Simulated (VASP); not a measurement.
A run of VASP 6.6.1 is set up as follows.

INCAR

```
SYSTEM = ScGa3N2
ALGO = Normal
EDIFF = 1E-6
ENCUT = 600
GGA = PE
GGA_COMPAT = .False.
ISIF = 2
ISMEAR = 0
LASPH = .True.
LCHARG = .False.
LREAL = .False.
LWAVE = .False.
NBANDS = 39
NELM = 120
PREC = Accurate
SIGMA = 0.15
```

KPOINTS

```
k-points
0
Gamma
  3 3 2
  0 0 0
```

Contents of POSCAR:

```
ScGa3N2
1.0
    5.5003191941      0.0000000000      0.0000000000
    0.0000000000      4.2218225986      0.0000000000
    0.0000000000      0.0000000000      4.9385035319
Sc Ga N
1 3 2
Direct
    0.0000000000      0.0000000000      0.5000000000
    0.5000000000      0.5000000000      0.7334441433
    0.5000000000      0.5000000000      0.2665558567
    0.5000000000      0.0000000000      0.0000000000
    0.8896264837      0.0000000000      0.0000000000
    0.1103735163      0.0000000000      0.0000000000
```

Potentials or basis: VASP PAW PBE potentials, release 64 (Sc_sv, Ga_d, N).

Command:

```bash
$ cat potpaw_PBE.64/Sc_sv/POTCAR potpaw_PBE.64/Ga_d/POTCAR potpaw_PBE.64/N/POTCAR > POTCAR
$ mpirun -np 1 vasp_std > vasp.out
```

Problem. What does it give for the largest force?

Solution. 0.347 eV/Å.

Problem. What does it give for the band gap on the k mesh?

Solution. Zero (bands 30 and 31 overlap by 1.08 eV).

Forces on the atoms (eV/Å):
```
Sc   0.000  0.000  0.000
Ga   0.000  0.000 -0.002
Ga   0.000  0.000  0.002
Ga   0.000  0.000  0.000
N   -0.347  0.000  0.000
N    0.347  0.000  0.000
```

Caveat: the k points lie up to 0.64 Å⁻¹ apart, too coarse for converged energies and pressures of a metal; the standard files for N, O and F lose accuracy on very short bonds.

Run time: the PBE single point behind this (6 atoms in its input) took 66 s of wall time on one MPI rank of Intel Xeon 8481C. The host was shared with other jobs.
